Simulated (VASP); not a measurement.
A run of VASP 6.6.1 is set up as follows.

File INCAR:

```
PREC     = Accurate       # precision mode
ENCUT    = 1340           # plane-wave cutoff, eV
EDIFF    = 1E-6           # SCF threshold, eV
ISMEAR   = 0              # smearing method
SIGMA    = 0.15           # smearing width, eV
LREAL    = F              # projectors in reciprocal space
LASPH    = T              # aspherical terms in the spheres
NELM     = 120            # most SCF steps
ALGO     = Normal         # electronic algorithm
ISIF     = 2              # what is computed and relaxed
LWAVE    = F              # write WAVECAR
LCHARG   = F              # write CHGCAR
NBANDS   = 28             # bands
GGA_COMPAT= F
```

KPOINTS

```
regular mesh
0
Gamma
  10 10 8
```

POSCAR

```
SnO
1.0
    4.0306000000      0.0000000000      0.0000000000
    0.0000000000      4.0306000000      0.0000000000
    0.0000000000      0.0000000000      4.0967000000
Sn O
2 2
Direct
    0.0000000000      0.5000000000      0.2457459271
    0.5000000000      0.0000000000      0.7542540729
    0.0000000000      0.0000000000      0.0000000000
    0.5000000000      0.5000000000      0.0000000000
```

Potentials or basis: VASP PAW LDA potentials, release 64 (Sn_d, O_h).

Launch:

```sh
$ cat potpaw_LDA.64/Sn_d/POTCAR potpaw_LDA.64/O_h/POTCAR > POTCAR
$ mpirun -np 1 vasp_std > vasp.out
```

Question: Predict the pressure.

Answer: -3.7 GPa.

Question: Predict the band gap on the k mesh.

Answer: 0.66 eV (least direct gap 1.27 eV).

Question: Predict the largest force.

Answer: 0.322 eV/Å.

Forces on the atoms (eV/Å):
```
Sn   0.000  0.000  0.322
Sn   0.000  0.000 -0.322
O    0.000  0.000  0.000
O    0.000  0.000  0.000
```

Caveat: the stress differs along the axes, from -7 to 4 GPa; semilocal functionals underestimate gaps, and a narrow one can read as zero; spin-orbit coupling is left out, which moves the levels of the heavy elements. A k mesh can miss the band edges.

Cost: the LDA single point behind this (4 atoms in its input) took 5.4 min of wall time on one MPI rank of Intel Xeon 6975P-C (Granite Rapids). The host was shared, so the time is rough.
